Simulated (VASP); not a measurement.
# Ti3Al (Fm-3m) in VASP: notebook, part 2 of 2

VASP 6.6.1. The steps go on from the part before.

**3. Single point, PBEsol, collinear spin (19.29 Å³/atom)**

This run uses another cell than the first one, of 19.29 Å³/atom.

INCAR

```
  PREC = Accurate
  ENCUT = 520
  EDIFF = 1E-6
  ISMEAR = 0
  SIGMA = 0.15
  LREAL = False
  LASPH = True
  NELM = 150
  ALGO = Fast
  ISIF = 2
  LWAVE = False
  LCHARG = False
  ISPIN = 2
  MAGMOM = 0.9 0.9 0.9 0
  LORBIT = 11
  NUPDOWN = 2.7
  LMAXMIX = 4
  GGA = PS
  NBANDS = 32
```

KPOINTS

```
regular mesh
0
Gamma
  12 12 12
```

POSCAR

```
Ti3Al
1.0
    0.0000000000      3.3792274415      3.3792274415
    3.3792274415      0.0000000000      3.3792274415
    3.3792274415      3.3792274415      0.0000000000
Ti Al
3 1
Direct
    0.7500000000      0.7500000000      0.7500000000
    0.2500000000      0.2500000000      0.2500000000
    0.0000000000      0.0000000000      0.0000000000
    0.5000000000      0.5000000000      0.5000000000
```

Potentials or basis: VASP PAW PBE potentials, release 64 (Ti_sv, Al).

Command:

```sh
$ cat potpaw_PBE.64/Ti_sv/POTCAR potpaw_PBE.64/Al/POTCAR > POTCAR
$ mpirun -np 1 vasp_std > vasp.out
```

OUTCAR:

```text
PREC = Accurate
   ENCUT = 520
   EDIFF = 1E-6
   ISMEAR = 0
   LREAL = False
   LASPH = True
   NELM = 150
   ISIF = 2
   ISPIN = 2
   LORBIT = 11
   NUPDOWN = 2.7
   GGA = PS

 ion  position               nearest neighbor table
   1  0.750  0.750  0.750-   4 2.93   4 2.93   4 2.93   4 2.93
   2  0.250  0.250  0.250-   4 2.93   4 2.93   4 2.93   4 2.93
   3  0.000  0.000  0.000-
   4  0.500  0.500  0.500-   2 2.93   2 2.93   2 2.93   1 2.93   2 2.93   1 2.93   1 2.93   1 2.93

  LATTYP: Found a face centered cubic cell.
 ALAT       =     6.7584548830

  Lattice vectors:

 A1 = (   0.0000000000,   3.3792274415,   3.3792274415)
 A2 = (   3.3792274415,   0.0000000000,   3.3792274415)
 A3 = (   3.3792274415,   3.3792274415,   0.0000000000)

Analysis of symmetry for initial positions (statically):
=====================================================================
 Subroutine PRICEL returns:
 Original cell was already a primitive cell.

 Routine SETGRP: Setting up the symmetry group for a
 face centered cubic supercell.

 Subroutine GETGRP returns: Found 48 space group operations
 (whereof 48 operations were pure point group operations)
 out of a pool of 48 trial point group operations.

The static configuration has the point symmetry O_h .

Analysis of symmetry for dynamics (positions and initial velocities):
=====================================================================
 Subroutine PRICEL returns:
 Original cell was already a primitive cell.

 Routine SETGRP: Setting up the symmetry group for a
 face centered cubic supercell.

 Subroutine GETGRP returns: Found 48 space group operations
 (whereof 48 operations were pure point group operations)
 out of a pool of 48 trial point group operations.

The dynamic configuration has the point symmetry O_h .

Analysis of structural, dynamic, and magnetic symmetry:
=====================================================================
 Subroutine PRICEL returns:
[... 162 lines left out ...]
 E-fermi :   6.7396     XC(G=0): -10.7602

 val. band max:        6.8143870140   @ k =  -0.4167   0.3333   0.0833
 cond. band min:       6.7402822503   @ k =  -0.4167   0.2500   0.0000
 fundamental gap:     -0.0741047637
 Fermi energy:         6.8155094677

 spin component 1

 k-point     1 :       0.0000    0.0000    0.0000
  band No.  band energies     occupation
      1     -50.1895      1.00000
      2     -50.1481      1.00000
      3     -50.0422      1.00000
      4     -26.5702      1.00000
      5     -26.5702      1.00000
      6     -26.5702      1.00000
[... 805 lines left out ...]
     30      10.1849      0.00000
     31      10.4440      0.00000

 [... further k-points ...]

 spin component 2

 k-point     1 :       0.0000    0.0000    0.0000
  band No.  band energies     occupation
      1     -49.7870      1.00000
      2     -49.7647      1.00000
      3     -49.0658      1.00000
      4     -26.1454      1.00000
      5     -26.1454      1.00000
      6     -26.1454      1.00000
[... 805 lines left out ...]
     30      10.7054      0.00000
     31      10.8837      0.00000

 [... further k-points ...]

 [bands above 31 left out]

------------------------ aborting loop because EDIFF is reached ----------------------------------------

  FORCE on cell =-STRESS in cart. coord.  units (eV):
  Direction    XX          YY          ZZ          XY          YZ          ZX
  --------------------------------------------------------------------------------------
  -------------------------------------------------------------------------------------
  Total       -6.7212749     -6.7212749     -6.7212749     -0.0000000     -0.0000000      0.0000000
  in kB     -139.5339785   -139.5339785   -139.5339785     -0.0000000     -0.0000000      0.0000000
  external PRESSURE =    -139.5339785 kB  Pullay stress =       0.0000000 kB

 VOLUME and BASIS-vectors are now :
 -----------------------------------------------------------------------------
  energy-cutoff  :      520.00
  volume of cell :       77.18
      direct lattice vectors                 reciprocal lattice vectors
     0.000000000  3.379227441  3.379227441    -0.147962814  0.147962814  0.147962814
     3.379227441  0.000000000  3.379227441     0.147962814 -0.147962814  0.147962814
     3.379227441  3.379227441  0.000000000     0.147962814  0.147962814 -0.147962814

 POSITION                                       TOTAL-FORCE (eV/Angst)
 -----------------------------------------------------------------------------------
      5.06884      5.06884      5.06884         0.000000      0.000000      0.000000
      1.68961      1.68961      1.68961        -0.000000     -0.000000     -0.000000
      0.00000      0.00000      0.00000         0.000000      0.000000      0.000000
      3.37923      3.37923      3.37923         0.000000      0.000000      0.000000
 -----------------------------------------------------------------------------------
    total drift:                                0.000000      0.000000      0.000000

  FREE ENERGIE OF THE ION-ELECTRON SYSTEM (eV)
  ---------------------------------------------------
  free  energy   TOTEN  =       -29.1397459755 eV

  energy  without entropy=      -29.0806395538  energy(sigma->0) =      -29.11019276

 total charge

# of ion       s       p       d       tot
------------------------------------------
    1        2.191   6.096   1.830  10.117
    2        2.191   6.096   1.830  10.117
    3        2.224   6.079   1.883  10.187
    4        0.396   0.364   0.000   0.760
--------------------------------------------------
tot          7.002  18.635   5.543  31.181

 magnetization (x)

# of ion       s       p       d       tot
------------------------------------------
    1        0.004   0.034   0.392   0.430
    2        0.004   0.034   0.392   0.430
    3        0.013   0.039   1.060   1.112
    4       -0.010  -0.018   0.000  -0.027
--------------------------------------------------
tot          0.012   0.088   1.845   1.945
```

stdout:

```text
POSCAR found type information on POSCAR TiAl
 POSCAR found :  2 types and       4 ions
 scaLAPACK will be used
 -----------------------------------------------------------------------------
|                                                                             |
|                                                                             |
[... 27 lines left out ...]
WARNING in EDDRMM: call to ZHEGV failed, returncode =   6  3     16
WARNING in EDDRMM: call to ZHEGV failed, returncode =   6  3     16
WARNING in EDDRMM: call to ZHEGV failed, returncode =   8  4      8
WARNING in EDDRMM: call to ZHEGV failed, returncode =   6  3     11
WARNING in EDDRMM: call to ZHEGV failed, returncode =   8  4     11
WARNING in EDDRMM: call to ZHEGV failed, returncode =   6  3     25
WARNING in EDDRMM: call to ZHEGV failed, returncode =   8  4     15
WARNING in EDDRMM: call to ZHEGV failed, returncode =   8  4     32
```

Wall time 18 min (1 thread of Intel Xeon (Emerald Rapids), shared host); peak memory 0.42 GiB.

What came out:

```
Free energy                                           : -29.1397 eV
Pressure                                              : -14.0 GPa
Net moment                                            : 2.70 μB per cell
Site moments                                          : Ti +0.43, +1.11 (each value once); Al -0.03 μB
Valence electrons inside the program's atomic spheres : Ti 10.12, 10.19 (each value once); Al 0.76
```

Caveat: the cell stands under tension; the PAW data sets were made with another functional, which shifts forces and pressure a little; the total moment is fixed, so each spin has its own Fermi level and the state may be an excited one.
